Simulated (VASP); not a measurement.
# Ca26AuO27 (a cell with a defect) in VASP: notebook, part 2 of 2

VASP 6.6.1.

### 3 Relaxation of the atoms, PBE

Input file INCAR:

```
SYSTEM = Ca26AuO27
ALGO = Normal ; EDIFF = 1E-6
EDIFFG = -0.03 ; ENCUT = 520
GGA = PE ; IBRION = 2
ISIF = 2 ; ISMEAR = -1
LASPH = .True. ; LCHARG = .False.
LREAL = Auto ; LUSENCCL = .False.
LWAVE = .False. ; NELECT = 432.0
NELM = 60 ; NSW = 60
PREC = Accurate ; SIGMA = 0.01
```

Input file KPOINTS:

```
k-points
0
Gamma
  2 2 2
  0 0 0
```

Input file POSCAR:

```
Ca26AuO27
1.0
    0.0000000000      7.2195000000      7.2195000000
    7.2195000000      0.0000000000      7.2195000000
    7.2195000000      7.2195000000      0.0000000000
Au Ca O
1 26 27
Direct
    0.0000000000      0.0000000000      0.0000000000
    0.0000000000      0.0000000000      0.3333333333
    0.0000000000      0.0000000000      0.6666666667
    0.0000000000      0.3333333333      0.0000000000
    0.0000000000      0.3333333333      0.3333333333
    0.0000000000      0.3333333333      0.6666666667
    0.0000000000      0.6666666667      0.0000000000
    0.0000000000      0.6666666667      0.3333333333
    0.0000000000      0.6666666667      0.6666666667
    0.3333333333      0.0000000000      0.0000000000
    0.3333333333      0.0000000000      0.3333333333
    0.3333333333      0.0000000000      0.6666666667
    0.3333333333      0.3333333333      0.0000000000
    0.3333333333      0.3333333333      0.3333333333
    0.3333333333      0.3333333333      0.6666666667
    0.3333333333      0.6666666667      0.0000000000
    0.3333333333      0.6666666667      0.3333333333
    0.3333333333      0.6666666667      0.6666666667
    0.6666666667      0.0000000000      0.0000000000
    0.6666666667      0.0000000000      0.3333333333
    0.6666666667      0.0000000000      0.6666666667
    0.6666666667      0.3333333333      0.0000000000
    0.6666666667      0.3333333333      0.3333333333
    0.6666666667      0.3333333333      0.6666666667
    0.6666666667      0.6666666667      0.0000000000
    0.6666666667      0.6666666667      0.3333333333
    0.6666666667      0.6666666667      0.6666666667
    0.1666666667      0.1666666667      0.1666666667
    0.1666666667      0.1666666667      0.5000000000
    0.1666666667      0.1666666667      0.8333333333
    0.1666666667      0.5000000000      0.1666666667
    0.1666666667      0.5000000000      0.5000000000
    0.1666666667      0.5000000000      0.8333333333
    0.1666666667      0.8333333333      0.1666666667
    0.1666666667      0.8333333333      0.5000000000
    0.1666666667      0.8333333333      0.8333333333
    0.5000000000      0.1666666667      0.1666666667
    0.5000000000      0.1666666667      0.5000000000
    0.5000000000      0.1666666667      0.8333333333
    0.5000000000      0.5000000000      0.1666666667
    0.5000000000      0.5000000000      0.5000000000
    0.5000000000      0.5000000000      0.8333333333
    0.5000000000      0.8333333333      0.1666666667
    0.5000000000      0.8333333333      0.5000000000
    0.5000000000      0.8333333333      0.8333333333
    0.8333333333      0.1666666667      0.1666666667
    0.8333333333      0.1666666667      0.5000000000
    0.8333333333      0.1666666667      0.8333333333
    0.8333333333      0.5000000000      0.1666666667
    0.8333333333      0.5000000000      0.5000000000
    0.8333333333      0.5000000000      0.8333333333
    0.8333333333      0.8333333333      0.1666666667
    0.8333333333      0.8333333333      0.5000000000
    0.8333333333      0.8333333333      0.8333333333
```

Potentials or basis: VASP PAW PBE potentials, release 64 (Au, Ca_sv, O).

The run is started by

```sh
cat potpaw_PBE.64/Au/POTCAR potpaw_PBE.64/Ca_sv/POTCAR potpaw_PBE.64/O/POTCAR > POTCAR
mpirun -np 1 vasp_std > vasp.out
```

Wall time 13 min (1 × NVIDIA H100 80GB with 1 thread of AMD EPYC 7R13 (Zen 3), shared host); peak memory 2 GiB.

Results (log left out):

```
Free energy                  : -343.0941 eV
Energy gained by relaxing    : 0.7 meV/atom
Ionic steps                  : 6
Largest force after relaxing : 0.006 eV/Å
```

Forces on the atoms (eV/Å):
```
Au   0.000  0.000  0.000
Ca   0.003  0.003  0.000
Ca  -0.003 -0.003  0.000
Ca   0.003  0.000  0.003
Ca   0.001 -0.001 -0.001
Ca   0.000 -0.003  0.003
Ca  -0.003  0.000 -0.003
Ca   0.000  0.003 -0.003
Ca  -0.001  0.001  0.001
Ca   0.000  0.003  0.003
Ca  -0.001  0.001 -0.001
Ca  -0.003  0.000  0.003
Ca  -0.001 -0.001  0.001
Ca   0.001  0.001  0.001
Ca   0.000  0.000 -0.006
Ca  -0.003  0.003  0.000
Ca   0.000 -0.006  0.000
Ca   0.006  0.000  0.000
Ca   0.000 -0.003 -0.003
Ca   0.003  0.000 -0.003
Ca   0.001 -0.001  0.001
Ca   0.003 -0.003  0.000
Ca  -0.006  0.000  0.000
Ca   0.000  0.006  0.000
Ca   0.001  0.001 -0.001
Ca   0.000  0.000  0.006
Ca  -0.001 -0.001 -0.001
O    0.000  0.000  0.000
O    0.000  0.000  0.000
O    0.000  0.000 -0.002
O    0.000  0.000  0.000
O    0.000 -0.001 -0.001
O    0.001  0.000 -0.001
O    0.000 -0.002  0.000
O    0.001 -0.001  0.000
O    0.002  0.000  0.000
O    0.000  0.000  0.000
O   -0.001  0.000 -0.001
O    0.000  0.001 -0.001
O   -0.001 -0.001  0.000
O    0.000  0.000  0.000
O    0.001  0.001  0.000
O    0.000 -0.001  0.001
O    0.001  0.000  0.001
O    0.000  0.000  0.000
O   -0.002  0.000  0.000
O   -0.001  0.001  0.000
O    0.000  0.002  0.000
O   -0.001  0.000  0.001
O    0.000  0.001  0.001
O    0.000  0.000  0.000
O    0.000  0.000  0.002
O    0.000  0.000  0.000
O    0.000  0.000  0.000
```

The path:
| step | energy change (eV) | largest force (eV/Å) | pressure (GPa) |
| --- | --- | --- | --- |
| 1 | 0.0000 | 0.1998 | -0.15 |
| 2 | -0.0255 | 0.1185 | -0.15 |
| 3 | -0.0296 | 0.0668 | -0.14 |
| 4 | -0.0335 | 0.0417 | -0.13 |
| 5 | -0.0348 | 0.0311 | -0.13 |
| 6 | -0.0352 | 0.0057 | -0.13 |

Final structure:
```
Au Ca O
1.0
     0.00000    7.21950    7.21950
     7.21950    0.00000    7.21950
     7.21950    7.21950    0.00000
Au Ca O
1 26 27
Direct
  0.00000 0.00000 0.00000
  0.00000 0.00000 0.33334
  0.00000 0.00000 0.66666
  0.00000 0.33334 0.00000
  0.00053 0.33316 0.33316
  0.00000 0.33334 0.66666
  0.00000 0.66666 0.00000
  0.00000 0.66666 0.33334
  0.99947 0.66684 0.66684
  0.33334 0.00000 0.00000
  0.33316 0.00053 0.33316
  0.33334 0.00000 0.66666
  0.33316 0.33316 0.00053
  0.33316 0.33316 0.33316
  0.33435 0.33435 0.66565
  0.33334 0.66666 0.00000
  0.33435 0.66565 0.33435
  0.33435 0.66565 0.66565
  0.66666 0.00000 0.00000
  0.66666 0.00000 0.33334
  0.66684 0.99947 0.66684
  0.66666 0.33334 0.00000
  0.66565 0.33435 0.33435
  0.66565 0.33435 0.66565
  0.66684 0.66684 0.99947
  0.66565 0.66565 0.33435
  0.66684 0.66684 0.66684
  0.16616 0.16616 0.16616
  0.16616 0.16616 0.50152
  0.16479 0.16479 0.83521
  0.16616 0.50152 0.16616
  0.16736 0.50000 0.50000
  0.16736 0.50000 0.83264
  0.16479 0.83521 0.16479
  0.16736 0.83264 0.50000
  0.16479 0.83521 0.83521
  0.50152 0.16616 0.16616
  0.50000 0.16736 0.50000
  0.50000 0.16736 0.83264
  0.50000 0.50000 0.16736
  0.50000 0.50000 0.50000
  0.50000 0.50000 0.83264
  0.50000 0.83264 0.16736
  0.50000 0.83264 0.50000
  0.49848 0.83384 0.83384
  0.83521 0.16479 0.16479
  0.83264 0.16736 0.50000
  0.83521 0.16479 0.83521
  0.83264 0.50000 0.16736
  0.83264 0.50000 0.50000
  0.83384 0.49848 0.83384
  0.83521 0.83521 0.16479
  0.83384 0.83384 0.49848
  0.83384 0.83384 0.83384
```

Levels at points of the mesh, in eV from the Fermi level:
```
           k point  band 214  band 215  band 216  band 217  band 218  band 219  band 220  band 221
(0.00, 0.00, 0.00)     -0.58     -0.58     -0.03     -0.03      3.01      3.63      3.63      3.63
(0.50, 0.00, 0.00)     -0.89     -0.89      0.02      0.02      3.34      3.91      3.91      3.92
(0.50, 0.50, 0.00)     -0.70     -0.70     -0.07     -0.01      3.24      3.31      4.45      4.45
```

Caveat: the k points lie up to 0.38 Å⁻¹ apart; the cell carries a net charge on a neutralising background, which shifts energy and pressure; the cell is charged against a uniform background, so pressure and absolute levels hang on convention; spin-orbit coupling is left out, which moves the levels of the heavy elements.
